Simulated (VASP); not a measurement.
# CdS (P6_3mc) in VASP: further runs

CdS is run at these levels: r2SCAN; tasks: single point.

All numbers are computed with VASP 6.6.1; they aren't measurements. Logs are shortened: lines on timing, memory, paths and dates and some standing lists are left out, and cuts for length are marked.

## 1. The cell of the first run

It takes space group P6_3mc (No. 186, hexagonal). Conventional cell: a = 4.149 Å, b = 4.149 Å, c = 6.869 Å, α = 90.00°, β = 90.00°, γ = 120.00°. Cd (site symmetry 3m) has 4 S at 2.55 to 2.56 Å within 3.4 Å. Within 3.4 Å of S (site symmetry 3m) lie 4 Cd at 2.55 to 2.56 Å.

## 2. Single point, r2SCAN (strained cell)

POSCAR

```
CdS
1.0
    4.1494069758      0.0000000000      0.0000000000
   -2.0747034879      3.5934918517      0.0000000000
    0.0000000000      0.0000000000      6.8687670528
Cd S
2 2
Direct
    0.3333333333      0.6666666667      0.0021214418
    0.6666666667      0.3333333333      0.5021214418
    0.3333333333      0.6666666667      0.3748785582
    0.6666666667      0.3333333333      0.8748785582
```

INCAR.step1

```
ALGO = Normal
EDIFF = 1E-5
ENCUT = 550
GGA = PE
GGA_COMPAT = F
ISMEAR = 0
LASPH = T
LCHARG = F
LREAL = F
LWAVE = T
NBANDS = 26
NELM = 120
PREC = Accurate
SIGMA = 0.02
```

INCAR.step2

```
ALGO = Normal
EDIFF = 1E-6
ENCUT = 550
GGA_COMPAT = F
ISIF = 2
ISMEAR = 0
ISTART = 1
LASPH = T
LCHARG = F
LMIXTAU = T
LREAL = F
LWAVE = F
METAGGA = R2SCAN
NBANDS = 26
NELM = 120
PREC = Accurate
SIGMA = 0.02
```

KPOINTS

```
k-points
0
Gamma
  6 6 4
```

Potentials or basis: VASP PAW PBE potentials, release 64 (Cd, S).

Started as:

```
> cat potpaw_PBE.64/Cd/POTCAR potpaw_PBE.64/S/POTCAR > POTCAR
> cp INCAR.step1 INCAR
> mpirun -np 1 vasp_std > vasp.out
> cp INCAR.step2 INCAR
> mpirun -np 1 vasp_std > vasp.out
```

OUTCAR:

```text
EDIFF = 1E-6
   ENCUT = 550
   ISIF = 2
   ISMEAR = 0
   ISTART = 1
   LASPH = T
   LREAL = F
   METAGGA = R2SCAN
   NELM = 120
   PREC = Accurate

 ion  position               nearest neighbor table
   1  0.333  0.667  0.002-   4 2.55   4 2.55   4 2.55   3 2.56
   2  0.667  0.333  0.502-   3 2.55   3 2.55   3 2.55   4 2.56
   3  0.333  0.667  0.375-   2 2.55   2 2.55   2 2.55   1 2.56
   4  0.667  0.333  0.875-   1 2.55   1 2.55   1 2.55   2 2.56

  LATTYP: Found a hexagonal cell.
 ALAT       =     4.1494069758
 C/A-ratio  =     1.6553611378

  Lattice vectors:

 A1 = (   4.1494069758,   0.0000000000,   0.0000000000)
 A2 = (  -2.0747034879,   3.5934918517,   0.0000000000)
 A3 = (   0.0000000000,   0.0000000000,   6.8687670528)

Analysis of symmetry for initial positions (statically):
=====================================================================
 Subroutine PRICEL returns:
 Original cell was already a primitive cell.

 Routine SETGRP: Setting up the symmetry group for a
 hexagonal supercell.

 Subroutine GETGRP returns: Found 12 space group operations
 (whereof  6 operations were pure point group operations)
 out of a pool of 24 trial point group operations.

The static configuration has the point symmetry C_3v.
 The point group associated with its full space group is C_6v.

Analysis of symmetry for dynamics (positions and initial velocities):
=====================================================================
 Subroutine PRICEL returns:
 Original cell was already a primitive cell.

 Routine SETGRP: Setting up the symmetry group for a
 hexagonal supercell.

 Subroutine GETGRP returns: Found 12 space group operations
 (whereof  6 operations were pure point group operations)
 out of a pool of 24 trial point group operations.

The dynamic configuration has the point symmetry C_3v.
 The point group associated with its full space group is C_6v.

 Subroutine INISYM returns: Found 12 space group operations
 (whereof  6 operations are pure point group operations),
 and found     1 'primitive' translations

----------------------------------------------------------------------------------------

                                     Primitive cell

  volume of cell :     102.4192

  direct lattice vectors                    reciprocal lattice vectors
     4.149406976  0.000000000  0.000000000     0.240998293  0.139140430  0.000000000
    -2.074703488  3.593491852  0.000000000     0.000000000  0.278280859  0.000000000
     0.000000000  0.000000000  6.868767053     0.000000000  0.000000000  0.145586536

  length of vectors
     4.149406976  4.149406976  6.868767053     0.278280859  0.278280859  0.145586536

  position of ions in fractional coordinates (direct lattice)
     0.333333333  0.666666667  0.002121442
     0.666666667  0.333333333  0.502121442
     0.333333333  0.666666667  0.374878558
     0.666666667  0.333333333  0.874878558

  ion indices of the primitive-cell ions
   primitive index   ion index
                 1           1
                 2           2
                 3           3
                 4           4

----------------------------------------------------------------------------------------

 KPOINTS: k-points

Automatic generation of k-mesh.
 Grid dimensions read from file:
 generate k-points for:    6    6    4

 Generating k-lattice:

  Cartesian coordinates                     Fractional coordinates (reciprocal lattice)
     0.040166382  0.023190072  0.000000000     0.166666667 -0.000000000  0.000000000
     0.000000000  0.046380143  0.000000000     0.000000000  0.166666667  0.000000000
     0.000000000  0.000000000  0.036396634     0.000000000  0.000000000  0.250000000

  Length of vectors
     0.046380143  0.046380143  0.036396634

  Shift w.r.t. Gamma in fractional coordinates (k-lattice)
     0.000000000  0.000000000  0.000000000

 Subroutine IBZKPT returns following result:
 ===========================================

 Found     21 irreducible k-points:

 Following reciprocal coordinates:
            Coordinates               Weight
  0.000000  0.000000  0.000000      1.000000
  0.166667 -0.000000  0.000000      6.000000
  0.333333 -0.000000  0.000000      6.000000
  0.500000  0.000000  0.000000      3.000000
  0.166667  0.166667  0.000000      6.000000
  0.333333  0.166667  0.000000     12.000000
[... 13 lines left out ...]
  0.333333  0.166667  0.500000     12.000000
  0.333333  0.333333  0.500000      2.000000
   k-points           NKPTS =     21   k-points in BZ     NKDIM =     21   number of bands    NBANDS=     26
   number of dos      NEDOS =    301   number of ions     NIONS =      4
   total plane-waves  NPLWV =  55296
   dimension x,y,z NGX =    32 NGY =   32 NGZ =   54
   dimension x,y,z NGXF=    64 NGYF=   64 NGZF=  108
   ions per type =               2   2
   NGX,Y,Z   is equivalent  to a cutoff of  12.82, 12.82, 13.07 a.u.
   NGXF,Y,Z  is equivalent  to a cutoff of  25.64, 25.64, 26.14 a.u.
 SYSTEM =  unknown system
   PREC   = accura    normal or accurate (medium, high low for compatibility)
   ISTART =      1    job   : 0-new  1-cont  2-samecut
   ICHARG =      0    charge: 1-file 2-atom 10-const
   ISPIN  =      1    spin polarized calculation?
   LNONCOLLINEAR =      F non collinear calculations
   LSORBIT =      F    spin-orbit coupling
   LASPH  =      T    aspherical Exc in radial PAW
   ENCUT  =  550.0 eV  40.42 Ry    6.36 a.u.   7.93  7.93 13.13*2*pi/ulx,y,z
   NELM   =    120;   NELMIN=  2; NELMDL=  0     # of ELM steps
   EDIFF  = 0.1E-05   stopping-criterion for ELM
   LREAL  =      F    real-space projection
   EDIFFG = 0.1E-04   stopping-criterion for IOM
   NSW    =      0    number of steps for IOM
   IBRION =     -1    ionic relax: 0-MD 1-quasi-New 2-CG
   NFREE  =      0    steps in history (QN), initial steepest desc. (CG)
   ISIF   =      2    stress and relaxation
   ISYM   =      2    0-nonsym 1-usesym 2-fastsym
   POTIM  = 0.5000    time-step for ionic-motion
   TEBEG  =    0.0;   TEEND  =   0.0 temperature during run
   PSTRESS=    0.0 pullay stress
   NELECT =      36.0000    total number of electrons
   NUPDOWN=      -1.0000    fix difference up-down
   EMIN   =  10.00;   EMAX   =-10.00  energy-range for DOS
   EFERMI =   0.00;   METHOD = LEGACY
   ISMEAR =     0;   SIGMA  =   0.02  broadening in eV -4-tet -1-fermi 0-gaus
   EFERMI_NEDOS =   21; number of points for ismear=-14 and -15
   IALGO  =     38    algorithm
   IMIX   =      4    mixing-type and parameters
     AMIX     =   0.40;   BMIX     =  1.00
     AMIX_MAG =   1.60;   BMIX_MAG =  1.00
  volume/ion in A,a.u.               =      25.60       172.79
  Fermi-wavevector in a.u.,A,eV,Ry     =   1.155354  2.183303 18.161648  1.334843
  Thomas-Fermi vector in A             =   2.291983
   LORBIT       =      0    0 simple, 1 ext, 2 COOP (PROOUT), +10 PAW based schemes
   METAGGA = R2SCAN    functional components
   LHFCALC =     F    Hartree Fock is set to
   AEXX    =    0.0000 exact exchange contribution
   IVDW    =     0    specifies the selected vdW correction
   LEPSILON=     F    determine dielectric tensor
   LRPA    =     F    only Hartree local field effects (RPA)
 non-spin polarized calculation
 Gauss-broadening in eV      SIGMA  =   0.02
  energy-cutoff  :      550.00
  volume of cell :      102.42
 maximum number of plane-waves:      3030
 NGX is ok and might be reduce to    32

 number of electron      36.0000000 magnetization

 Free energy of the ion-electron system (eV)
  ---------------------------------------------------
  ext. energy  EPLUGINS =         0.00000000
  ---------------------------------------------------
  free energy    TOTEN  =       -59.37770181 eV

  energy without entropy =      -59.37770181  energy(sigma->0) =      -59.37770181

 E-fermi :   0.8964     XC(G=0):  -9.5721

 val. band max:        0.8037493952   @ k =   0.0000   0.0000   0.0000
 cond. band min:       2.3714049387   @ k =   0.0000   0.0000   0.0000
 fundamental gap:      1.5676555435
 Fermi energy:         0.8963824013

 k-point     1 :       0.0000    0.0000    0.0000
  band No.  band energies     occupation
      1     -11.9001      2.00000
      2     -11.5039      2.00000
      3      -7.0658      2.00000
      4      -7.0495      2.00000
      5      -7.0495      2.00000
      6      -6.9647      2.00000
[... 18 lines left out ...]
     25       8.9550      0.00000
     26       8.9550      0.00000

 k-point     2 :       0.1667   -0.0000    0.0000
  band No.  band energies     occupation
      1     -11.8093      2.00000
      2     -11.4633      2.00000
      3      -7.0307      2.00000
      4      -7.0135      2.00000
      5      -6.9764      2.00000
      6      -6.9159      2.00000
[... 18 lines left out ...]
     25       8.7676      0.00000
     26       9.5302      0.00000

 k-point     3 :       0.3333   -0.0000    0.0000
  band No.  band energies     occupation
      1     -11.6142      2.00000
      2     -11.3941      2.00000
      3      -6.9742      2.00000
      4      -6.9578      2.00000
      5      -6.8340      2.00000
      6      -6.8093      2.00000
[... 18 lines left out ...]
     25       9.4753      0.00000
     26      10.1658      0.00000

 k-point     4 :       0.5000    0.0000    0.0000
  band No.  band energies     occupation
      1     -11.4998      2.00000
      2     -11.3761      2.00000
      3      -6.9559      2.00000
      4      -6.9402      2.00000
      5      -6.7613      2.00000
      6      -6.7492      2.00000
[... 18 lines left out ...]
     25       9.4900      0.00000
     26      11.5833      0.00000

 k-point     5 :       0.1667    0.1667    0.0000
  band No.  band energies     occupation
      1     -11.6657      2.00000
      2     -11.4092      2.00000
      3      -6.9806      2.00000
      4      -6.9733      2.00000
      5      -6.8559      2.00000
      6      -6.8547      2.00000
[... 18 lines left out ...]
     25       9.3356      0.00000
     26       9.7496      0.00000

 k-point     6 :       0.3333    0.1667    0.0000
  band No.  band energies     occupation
      1     -11.5011      2.00000
      2     -11.3767      2.00000
      3      -6.9701      2.00000
      4      -6.9125      2.00000
      5      -6.7807      2.00000
      6      -6.7687      2.00000
[... 340 lines left out ...]
 k-point    18 :       0.5000    0.0000    0.5000
  band No.  band energies     occupation
      1     -11.4301      2.00000
      2     -11.4301      2.00000
      3      -6.9169      2.00000
      4      -6.9169      2.00000
      5      -6.8475      2.00000
      6      -6.8475      2.00000
[... 18 lines left out ...]
     25       9.6830      0.00000
     26       9.6830      0.00000

 k-point    19 :       0.1667    0.1667    0.5000
  band No.  band energies     occupation
      1     -11.5312      2.00000
      2     -11.5312      2.00000
      3      -6.9262      2.00000
      4      -6.9262      2.00000
      5      -6.8993      2.00000
      6      -6.8993      2.00000
[... 18 lines left out ...]
     25       9.2961      0.00000
     26       9.2961      0.00000

 k-point    20 :       0.3333    0.1667    0.5000
  band No.  band energies     occupation
      1     -11.4311      2.00000
      2     -11.4311      2.00000
      3      -6.8944      2.00000
      4      -6.8944      2.00000
      5      -6.8556      2.00000
      6      -6.8556      2.00000
[... 18 lines left out ...]
     25       9.7767      0.00000
     26       9.7767      0.00000

 k-point    21 :       0.3333    0.3333    0.5000
  band No.  band energies     occupation
      1     -11.3988      2.00000
      2     -11.3988      2.00000
      3      -6.8622      2.00000
      4      -6.8622      2.00000
      5      -6.8581      2.00000
      6      -6.8581      2.00000
[... 18 lines left out ...]
     25      10.5422      0.00000
     26      10.5422      0.00000

------------------------ aborting loop because EDIFF is reached ----------------------------------------

  FORCE on cell =-STRESS in cart. coord.  units (eV):
  Direction    XX          YY          ZZ          XY          YZ          ZX
  --------------------------------------------------------------------------------------
  -------------------------------------------------------------------------------------
  Total        0.0667020      0.0667020     -0.5326072      0.0000000      0.0000000      0.0000000
  in kB        1.0434409      1.0434409     -8.3317488      0.0000000      0.0000000      0.0000000
  external PRESSURE =      -2.0816223 kB  Pullay stress =       0.0000000 kB

 VOLUME and BASIS-vectors are now :
 -----------------------------------------------------------------------------
  energy-cutoff  :      550.00
  volume of cell :      102.42
      direct lattice vectors                 reciprocal lattice vectors
     4.149406976  0.000000000  0.000000000     0.240998293  0.139140430  0.000000000
    -2.074703488  3.593491852  0.000000000     0.000000000  0.278280859  0.000000000
     0.000000000  0.000000000  6.868767053     0.000000000  0.000000000  0.145586536

 POSITION                                       TOTAL-FORCE (eV/Angst)
 -----------------------------------------------------------------------------------
     -0.00000      2.39566      0.01457         0.000000     -0.000000      0.002608
      2.07470      1.19783      3.44896        -0.000000      0.000000      0.002608
     -0.00000      2.39566      2.57495         0.000000     -0.000000     -0.002608
      2.07470      1.19783      6.00934        -0.000000      0.000000     -0.002608
 -----------------------------------------------------------------------------------
    total drift:                               -0.000000      0.000000      0.006331

  FREE ENERGIE OF THE ION-ELECTRON SYSTEM (eV)
  ---------------------------------------------------
  free  energy   TOTEN  =       -59.3777018083 eV

  energy  without entropy=      -59.3777018083  energy(sigma->0) =      -59.37770181
```

It took 5.9 min on 1 thread of Intel Xeon 8259CL, shared host; peak memory 0.26 GiB.

Results:

- Free energy: -59.3777 eV
- Pressure: -0.2 GPa
- Band gap on the k mesh: 1.57 eV

Forces on the atoms (eV/Å):
```
Cd   0.000  0.000  0.003
Cd   0.000  0.000  0.003
S    0.000  0.000 -0.003
S    0.000  0.000 -0.003
```

Stress tensor (GPa, compression positive):
```
 0.10  0.00  0.00
 0.00  0.10  0.00
 0.00  0.00 -0.83
```

Levels at points of the mesh, in eV from the valence-band top:
```tsv
k point	band 14	band 15	band 16	band 17	band 18	band 19	band 20	band 21	band 22	band 23
(0.00, 0.00, 0.00)	-0.71	-0.71	-0.10	0.00	0.00	1.57	3.32	7.05	7.05	7.13
(0.50, 0.00, 0.00)	-3.45	-2.61	-1.80	-1.30	-0.73	4.08	4.31	5.33	6.68	7.45
(0.00, 0.00, 0.50)	-2.48	-0.37	-0.37	-0.37	-0.37	3.26	3.26	6.54	6.54	7.40
(0.50, 0.00, 0.50)	-4.04	-1.37	-1.37	-1.29	-1.29	3.80	3.80	5.77	5.77	8.28
```

Caveat: the cell differs from its parent crystal (strained cell); the PAW data sets were made with another functional, which shifts forces and pressure a little.

## 3. Single point, r2SCAN (strained cell)

POSCAR

```
CdS
1.0
    4.1453823951      0.0000000000      0.0000000000
   -2.0726911975      3.5900064625      0.0000000000
    0.0000000000      0.0000000000      6.8687670528
Cd S
2 2
Direct
    0.3333333333      0.6666666667      0.0022399771
    0.6666666667      0.3333333333      0.5022399771
    0.3333333333      0.6666666667      0.3747600229
    0.6666666667      0.3333333333      0.8747600229
```

INCAR.step1

```
ALGO     = Normal         # electronic algorithm
EDIFF    = 1E-5           # SCF threshold, eV
ENCUT    = 550            # plane-wave cutoff, eV
GGA      = PE             # functional
GGA_COMPAT= False        
ISMEAR   = 0              # smearing method
LASPH    = True           # aspherical terms in the spheres
LCHARG   = False          # write CHGCAR
LREAL    = False          # projectors in reciprocal space
LWAVE    = True           # write WAVECAR
NBANDS   = 26             # bands
NELM     = 120            # most SCF steps
PREC     = Accurate       # precision mode
SIGMA    = 0.02           # smearing width, eV
```

INCAR.step2

```
ALGO     = Normal         # electronic algorithm
EDIFF    = 1E-6           # SCF threshold, eV
ENCUT    = 550            # plane-wave cutoff, eV
GGA_COMPAT= False        
ISIF     = 2              # what is computed and relaxed
ISMEAR   = 0              # smearing method
ISTART   = 1            
LASPH    = True           # aspherical terms in the spheres
LCHARG   = False          # write CHGCAR
LMIXTAU  = True         
LREAL    = False          # projectors in reciprocal space
LWAVE    = False          # write WAVECAR
METAGGA  = R2SCAN         # meta-GGA
NBANDS   = 26             # bands
NELM     = 120            # most SCF steps
PREC     = Accurate       # precision mode
SIGMA    = 0.02           # smearing width, eV
```

KPOINTS is that of step 2.

Potentials or basis: VASP PAW PBE potentials, release 64 (Cd, S).

Started as:

```
> cat potpaw_PBE.64/Cd/POTCAR potpaw_PBE.64/S/POTCAR > POTCAR
> cp INCAR.step1 INCAR
> mpirun -np 1 vasp_std > vasp.out
> cp INCAR.step2 INCAR
> mpirun -np 1 vasp_std > vasp.out
```

Run time: 6.1 min. Hardware: 1 thread of Intel Xeon 8259CL, shared host; peak memory 0.26 GiB.

Results (log left out):

```
Free energy            : -59.3774 eV
Pressure               : -0.1 GPa
Band gap on the k mesh : 1.57 eV
```

Forces on the atoms (eV/Å):
```
Cd   0.000  0.000  0.003
Cd   0.000  0.000  0.003
S    0.000  0.000 -0.003
S    0.000  0.000 -0.003
```

Stress tensor (GPa, compression positive):
```
 0.23  0.00  0.00
 0.00  0.23  0.00
 0.00  0.00 -0.75
```

Levels at points of the mesh, in eV from the valence-band top:
| k point | band 14 | band 15 | band 16 | band 17 | band 18 | band 19 | band 20 | band 21 | band 22 | band 23 |
| --- | --- | --- | --- | --- | --- | --- | --- | --- | --- | --- |
| (0.00, 0.00, 0.00) | -0.71 | -0.71 | -0.11 | 0.00 | 0.00 | 1.57 | 3.33 | 7.06 | 7.06 | 7.12 |
| (0.50, 0.00, 0.00) | -3.46 | -2.62 | -1.80 | -1.31 | -0.73 | 4.08 | 4.32 | 5.32 | 6.68 | 7.45 |
| (0.00, 0.00, 0.50) | -2.49 | -0.37 | -0.37 | -0.37 | -0.37 | 3.27 | 3.27 | 6.54 | 6.54 | 7.40 |
| (0.50, 0.00, 0.50) | -4.05 | -1.38 | -1.38 | -1.29 | -1.29 | 3.80 | 3.80 | 5.77 | 5.77 | 8.29 |

Caveat: the cell differs from its parent crystal (strained cell); the PAW data sets were made with another functional, which shifts forces and pressure a little.

(Continued in part 2 of 2.)
